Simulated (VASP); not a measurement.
Fe:

```
Fe
1.0
    -1.33956    1.33956    1.33956
     1.33956   -1.33956    1.33956
     1.33956    1.33956   -1.33956
Fe
1
Direct
  0.00000 0.00000 0.00000
```

Base run:

* Program: VASP 6.6.1
* Functional: r2SCAN
* Potentials or basis: VASP PAW PBE potentials, release 64 (Fe)
* Cutoff: 660 eV
* k mesh: 14 × 14 × 14
* Occupations: fermi-dirac, width 0.05 eV
* Spin: no spin polarisation

Its results: pressure 18.8 GPa.

Question: The run is repeated on the same cell with these changes: spin from no spin polarisation to collinear spin, ferromagnetic start; further incar settings from ALGO = Normal; EDIFF = 1e-06; NBANDS = 10 to ALGO = Normal; EDIFF = 1e-06; NBANDS = 14. What comes out?

Answer: Pressure 47.9 GPa; net moment 2.17 μB per cell; site moments Fe +2.16 μB.

Caveats: the cell stands under pressure; the PAW data sets were made with another functional, which shifts forces and pressure a little.

Timing: of two timed runs behind this (r2SCAN single point), the shorter took 83 s of wall time and the longer 1.9 min, on one MPI rank of Intel Xeon 8481C. Launch command: `mpirun -np 1 vasp_std > vasp.out`. The hosts were shared, so the times are rough.
